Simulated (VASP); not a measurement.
# Cr3Co (Pm-3m) in VASP: relaxation of cell and atoms with PBE

Aim: the relaxation of cell and atoms of Cr3Co with PBE.

Everything below comes from runs of VASP 6.6.1. Logs are shortened: lines on timing, memory, paths and dates and some standing lists are left out, and cuts for length are marked.

## (1) The cell of the first run

Symmetry: Pm-3m, No. 221, cubic system. The conventional cell has a = 3.565 Å, b = 3.565 Å, c = 3.565 Å, α = 90.00°, β = 90.00°, γ = 90.00°. Within 3.3 Å of Cr (site symmetry 4/mmm) lie 8 Cr at 2.52 Å and 4 Co at 2.52 Å. Co (site symmetry m-3m) has 12 Cr at 2.52 Å within 3.3 Å.

## (2) Relaxation of cell and atoms, PBE

The input, INCAR:

```
PREC = Accurate
ENCUT = 600
EDIFF = 1E-7
ISMEAR = 0
SIGMA = 0.1
LREAL = False
LASPH = True
NELM = 60
ALGO = Fast
ISIF = 3
LWAVE = False
LCHARG = False
GGA = PE
IBRION = 2
NSW = 100
EDIFFG = -0.01
```

The input, KPOINTS:

```
regular mesh
0
Gamma
  14 14 14
```

The input, POSCAR:

```
Cr3Co
1.0
    3.5649514268      0.0000000000      0.0000000000
    0.0000000000      3.5649514268      0.0000000000
    0.0000000000      0.0000000000      3.5649514268
Cr Co
3 1
Direct
    0.0000000000      0.5000000000      0.5000000000
    0.5000000000      0.0000000000      0.5000000000
    0.5000000000      0.5000000000      0.0000000000
    0.0000000000      0.0000000000      0.0000000000
```

Potentials or basis: VASP PAW PBE potentials, release 64 (Cr_pv, Co).

Command:

```bash
cat potpaw_PBE.64/Cr_pv/POTCAR potpaw_PBE.64/Co/POTCAR > POTCAR
mpirun -np 1 vasp_std > vasp.out
```

OUTCAR:

```text
PREC = Accurate
   ENCUT = 600
   EDIFF = 1E-7
   ISMEAR = 0
   LREAL = False
   LASPH = True
   NELM = 60
   ISIF = 3
   GGA = PE
   IBRION = 2
   NSW = 100
   EDIFFG = -0.01

 ion  position               nearest neighbor table
   1  0.000  0.500  0.500-   2 2.52   3 2.52   4 2.52   3 2.52   4 2.52   2 2.52   4 2.52   4 2.52
                             2 2.52   3 2.52   3 2.52   2 2.52
   2  0.500  0.000  0.500-   1 2.52   3 2.52   4 2.52   3 2.52   4 2.52   1 2.52   3 2.52   3 2.52
                             1 2.52   4 2.52   4 2.52   1 2.52
   3  0.500  0.500  0.000-   1 2.52   2 2.52   4 2.52   1 2.52   2 2.52   2 2.52   4 2.52   2 2.52
                             1 2.52   4 2.52   1 2.52   4 2.52
   4  0.000  0.000  0.000-   1 2.52   2 2.52   3 2.52   1 2.52   2 2.52   1 2.52   3 2.52   1 2.52
                             2 2.52   3 2.52   2 2.52   3 2.52

  LATTYP: Found a simple cubic cell.
 ALAT       =     3.5649514268

  Lattice vectors:

 A1 = (   3.5649514268,   0.0000000000,   0.0000000000)
 A2 = (   0.0000000000,   3.5649514268,   0.0000000000)
 A3 = (   0.0000000000,   0.0000000000,   3.5649514268)

Analysis of symmetry for initial positions (statically):
=====================================================================
 Subroutine PRICEL returns:
 Original cell was already a primitive cell.

 Routine SETGRP: Setting up the symmetry group for a
 simple cubic supercell.

 Subroutine GETGRP returns: Found 48 space group operations
 (whereof 48 operations were pure point group operations)
 out of a pool of 48 trial point group operations.

The static configuration has the point symmetry O_h .

Analysis of symmetry for dynamics (positions and initial velocities):
=====================================================================
 Subroutine PRICEL returns:
 Original cell was already a primitive cell.

 Routine SETGRP: Setting up the symmetry group for a
 simple cubic supercell.

 Subroutine GETGRP returns: Found 48 space group operations
 (whereof 48 operations were pure point group operations)
 out of a pool of 48 trial point group operations.

The dynamic configuration has the point symmetry O_h .

 Subroutine INISYM returns: Found 48 space group operations
 (whereof 48 operations are pure point group operations),
 and found     1 'primitive' translations

----------------------------------------------------------------------------------------

                                     Primitive cell

  volume of cell :      45.3065

  direct lattice vectors                    reciprocal lattice vectors
     3.564951427  0.000000000  0.000000000     0.280508731  0.000000000  0.000000000
     0.000000000  3.564951427  0.000000000     0.000000000  0.280508731  0.000000000
     0.000000000  0.000000000  3.564951427     0.000000000  0.000000000  0.280508731

  length of vectors
     3.564951427  3.564951427  3.564951427     0.280508731  0.280508731  0.280508731

  position of ions in fractional coordinates (direct lattice)
     0.000000000  0.500000000  0.500000000
     0.500000000  0.000000000  0.500000000
     0.500000000  0.500000000  0.000000000
     0.000000000  0.000000000  0.000000000

  ion indices of the primitive-cell ions
   primitive index   ion index
                 1           1
                 2           2
                 3           3
                 4           4

----------------------------------------------------------------------------------------

 KPOINTS: regular mesh

Automatic generation of k-mesh.
 Grid dimensions read from file:
 generate k-points for:   14   14   14

 Generating k-lattice:

  Cartesian coordinates                     Fractional coordinates (reciprocal lattice)
     0.020036338  0.000000000  0.000000000     0.071428571  0.000000000  0.000000000
     0.000000000  0.020036338  0.000000000     0.000000000  0.071428571  0.000000000
     0.000000000  0.000000000  0.020036338     0.000000000  0.000000000  0.071428571

  Length of vectors
     0.020036338  0.020036338  0.020036338

  Shift w.r.t. Gamma in fractional coordinates (k-lattice)
     0.000000000  0.000000000  0.000000000

 Subroutine IBZKPT returns following result:
 ===========================================

 Found    120 irreducible k-points:

 Following reciprocal coordinates:
            Coordinates               Weight
  0.000000  0.000000  0.000000      1.000000
  0.071429  0.000000  0.000000      6.000000
  0.142857  0.000000  0.000000      6.000000
  0.214286  0.000000  0.000000      6.000000
  0.285714  0.000000  0.000000      6.000000
  0.357143  0.000000  0.000000      6.000000
[... 16 lines left out ...]
  0.285714  0.214286  0.000000     24.000000
  0.357143  0.214286  0.000000     24.000000
 [... further k-points ...]
   k-points           NKPTS =    120   k-points in BZ     NKDIM =    120   number of bands    NBANDS=     27
   number of dos      NEDOS =    301   number of ions     NIONS =      4
   total plane-waves  NPLWV =  21952
   dimension x,y,z NGX =    28 NGY =   28 NGZ =   28
   dimension x,y,z NGXF=    56 NGYF=   56 NGZF=   56
   ions per type =               3   1
   NGX,Y,Z   is equivalent  to a cutoff of  13.06, 13.06, 13.06 a.u.
   NGXF,Y,Z  is equivalent  to a cutoff of  26.11, 26.11, 26.11 a.u.
 SYSTEM =  unknown system
   PREC   = accura    normal or accurate (medium, high low for compatibility)
   ISTART =      0    job   : 0-new  1-cont  2-samecut
   ICHARG =      2    charge: 1-file 2-atom 10-const
   ISPIN  =      1    spin polarized calculation?
   LNONCOLLINEAR =      F non collinear calculations
   LSORBIT =      F    spin-orbit coupling
   LASPH  =      T    aspherical Exc in radial PAW
   ENCUT  =  600.0 eV  44.10 Ry    6.64 a.u.   7.12  7.12  7.12*2*pi/ulx,y,z
   NELM   =     60;   NELMIN=  2; NELMDL= -5     # of ELM steps
   EDIFF  = 0.1E-06   stopping-criterion for ELM
   LREAL  =      F    real-space projection
   EDIFFG = -.1E-01   stopping-criterion for IOM
   NSW    =    100    number of steps for IOM
   IBRION =      2    ionic relax: 0-MD 1-quasi-New 2-CG
   NFREE  =      1    steps in history (QN), initial steepest desc. (CG)
   ISIF   =      3    stress and relaxation
   ISYM   =      2    0-nonsym 1-usesym 2-fastsym
   POTIM  = 0.5000    time-step for ionic-motion
   TEBEG  =    0.0;   TEEND  =   0.0 temperature during run
   PSTRESS=    0.0 pullay stress
   NELECT =      45.0000    total number of electrons
   NUPDOWN=      -1.0000    fix difference up-down
   EMIN   =  10.00;   EMAX   =-10.00  energy-range for DOS
   EFERMI =   0.00;   METHOD = LEGACY
   ISMEAR =     0;   SIGMA  =   0.10  broadening in eV -4-tet -1-fermi 0-gaus
   EFERMI_NEDOS =   21; number of points for ismear=-14 and -15
   IALGO  =     68    algorithm
   IMIX   =      4    mixing-type and parameters
     AMIX     =   0.40;   BMIX     =  1.00
     AMIX_MAG =   1.60;   BMIX_MAG =  1.00
  volume/ion in A,a.u.               =      11.33        76.44
  Fermi-wavevector in a.u.,A,eV,Ry     =   1.633398  3.086675 36.300200  2.667989
  Thomas-Fermi vector in A             =   2.725210
   LORBIT       =      0    0 simple, 1 ext, 2 COOP (PROOUT), +10 PAW based schemes
   GGA     = PE    functional components
   LHFCALC =     F    Hartree Fock is set to
   AEXX    =    0.0000 exact exchange contribution
   IVDW    =     0    specifies the selected vdW correction
   LEPSILON=     F    determine dielectric tensor
   LRPA    =     F    only Hartree local field effects (RPA)
 conjugate gradient relaxation of ions
 non-spin polarized calculation
 RMM-DIIS sequential band-by-band and
 Gauss-broadening in eV      SIGMA  =   0.10
  energy-cutoff  :      600.00
  volume of cell :       45.31
 maximum number of plane-waves:      1532
   NGX = 15   NGY = 15   NGZ = 15

--------------------------------------- Ionic step        1  -------------------------------------------

 number of electron      44.9999994 magnetization

 Free energy of the ion-electron system (eV)
  ---------------------------------------------------
  ext. energy  EPLUGINS =         0.00000000
  ---------------------------------------------------
  free energy    TOTEN  =       -34.87046495 eV

  energy without entropy =      -34.84027031  energy(sigma->0) =      -34.85536763

------------------------ aborting loop because EDIFF is reached ----------------------------------------

  FORCE on cell =-STRESS in cart. coord.  units (eV):
  Direction    XX          YY          ZZ          XY          YZ          ZX
  --------------------------------------------------------------------------------------
  -------------------------------------------------------------------------------------
  Total       -0.1232718     -0.1232718     -0.1232718      0.0000000     -0.0000000     -0.0000000
  in kB       -4.3592664     -4.3592664     -4.3592664      0.0000000     -0.0000000     -0.0000000
  external PRESSURE =      -4.3592664 kB  Pullay stress =       0.0000000 kB

 VOLUME and BASIS-vectors are now :
 -----------------------------------------------------------------------------
  energy-cutoff  :      600.00
  volume of cell :       45.31
      direct lattice vectors                 reciprocal lattice vectors
     3.564951427  0.000000000  0.000000000     0.280508731  0.000000000  0.000000000
     0.000000000  3.564951427  0.000000000     0.000000000  0.280508731  0.000000000
     0.000000000  0.000000000  3.564951427     0.000000000  0.000000000  0.280508731
[... 39 lines left out ...]
 POSITION                                       TOTAL-FORCE (eV/Angst)
 -----------------------------------------------------------------------------------
     -0.00000      1.77983      1.77983        -0.000000     -0.000000      0.000000
      1.77983     -0.00000      1.77983        -0.000000     -0.000000      0.000000
      1.77983      1.77983      0.00000         0.000000      0.000000      0.000000
      0.00000      0.00000      0.00000         0.000000      0.000000      0.000000
 -----------------------------------------------------------------------------------
    total drift:                                0.000000      0.000000      0.000000

  FREE ENERGIE OF THE ION-ELECTRON SYSTEM (eV)
  ---------------------------------------------------
  free  energy   TOTEN  =       -34.8703554324 eV

  energy  without entropy=      -34.8403407662  energy(sigma->0) =      -34.85534810

--------------------------------------- Ionic step        3  -------------------------------------------

 number of electron      44.9999993 magnetization

 Free energy of the ion-electron system (eV)
  ---------------------------------------------------
  ext. energy  EPLUGINS =         0.00000000
  ---------------------------------------------------
  free energy    TOTEN  =       -34.87059025 eV

  energy without entropy =      -34.84047266  energy(sigma->0) =      -34.85553146

 E-fermi :  10.6331     XC(G=0): -13.6432

 val. band max:       10.6273201814   @ k =   0.3571   0.2143   0.0714
 cond. band min:      10.6346981449   @ k =   0.2857   0.2143   0.0000
 fundamental gap:      0.0073779635
 Fermi energy:        10.6331187801

 k-point     1 :       0.0000    0.0000    0.0000
  band No.  band energies     occupation
      1     -32.5029      2.00000
      2     -32.5029      2.00000
      3     -32.5029      2.00000
      4     -32.1198      2.00000
      5     -32.1198      2.00000
      6     -32.1198      2.00000
[... 19 lines left out ...]
     26      12.7040      0.00000
     27      13.1938      0.00000
[... 667 lines left out ...]
      5     -32.1622      2.00000
      6     -32.1013      2.00000
[... 19 lines left out ...]
     26      11.8726      0.00000
     27      11.9787      0.00000

 [... further k-points ...]
[... 5 lines left out ...]
  --------------------------------------------------------------------------------------
  -------------------------------------------------------------------------------------
  Total        0.0069338      0.0069338      0.0069338      0.0000000     -0.0000000      0.0000000
  in kB        0.2456730      0.2456730      0.2456730      0.0000000     -0.0000000      0.0000000
  external PRESSURE =       0.2456730 kB  Pullay stress =       0.0000000 kB

 VOLUME and BASIS-vectors are now :
 -----------------------------------------------------------------------------
  energy-cutoff  :      600.00
  volume of cell :       45.22
      direct lattice vectors                 reciprocal lattice vectors
     3.562661902 -0.000000000 -0.000000000     0.280688998 -0.000000000  0.000000000
     0.000000000  3.562661902  0.000000000     0.000000000  0.280688998  0.000000000
    -0.000000000 -0.000000000  3.562661902     0.000000000 -0.000000000  0.280688998

 POSITION                                       TOTAL-FORCE (eV/Angst)
 -----------------------------------------------------------------------------------
     -0.00000      1.78133      1.78133        -0.000000     -0.000000      0.000000
      1.78133     -0.00000      1.78133        -0.000000     -0.000000      0.000000
      1.78133      1.78133      0.00000         0.000000      0.000000      0.000000
      0.00000      0.00000      0.00000         0.000000      0.000000      0.000000
 -----------------------------------------------------------------------------------
    total drift:                                0.000000      0.000000      0.000000

  FREE ENERGIE OF THE ION-ELECTRON SYSTEM (eV)
  ---------------------------------------------------
  free  energy   TOTEN  =       -34.8705902540 eV

  energy  without entropy=      -34.8404726579  energy(sigma->0) =      -34.85553146

 reached required accuracy - stopping structural energy minimisation
```

Wall time 3.5 min (1 thread of Intel Xeon 6975P-C (Granite Rapids), shared host); peak memory 0.28 GiB.

What came out:

| Item | Value |
| --- | --- |
| Free energy | -34.8706 eV |
| Relaxed volume | 11.30 Å³/atom |
| Relaxed cell | a = 3.563 Å, b = 3.563 Å, c = 3.563 Å, α = 90.00°, β = 90.00°, γ = 90.00° |
| Space group after relaxing (to 0.1 Å) | Pm-3m (No. 221) |
| Energy gained by relaxing | 0.0 meV/atom |
| Ionic steps | 3 |
| Pressure after relaxing | 0.0 GPa |
| Band gap on the k mesh | zero (an odd number of electrons rules out a gap without spin polarisation) |

Step by step:
```csv
step,energy change (eV),largest force (eV/Å),pressure (GPa),volume (Å³)
1,0.0000,0.0000,-0.44,45.31
2,0.0001,0.0000,0.66,45.10
3,-0.0001,0.0000,0.02,45.22
```

Final structure:
```cif
data_structure
_symmetry_space_group_name_H-M 'P 1'
_symmetry_Int_Tables_number 1
_cell_length_a 3.5627
_cell_length_b 3.5627
_cell_length_c 3.5627
_cell_angle_alpha 90.000
_cell_angle_beta 90.000
_cell_angle_gamma 90.000
_cell_volume 45.22
loop_
_atom_site_label
_atom_site_type_symbol
_atom_site_fract_x
_atom_site_fract_y
_atom_site_fract_z
_atom_site_occupancy
Cr1 Cr 0.00000 0.50000 0.50000 1
Cr2 Cr 0.50000 0.00000 0.50000 1
Cr3 Cr 0.50000 0.50000 0.00000 1
Co1 Co 0.00000 0.00000 0.00000 1
```

Caveat: the run has no spin polarisation. Spin polarisation is off, so any magnetic state and its effect on volume and gap are missing.
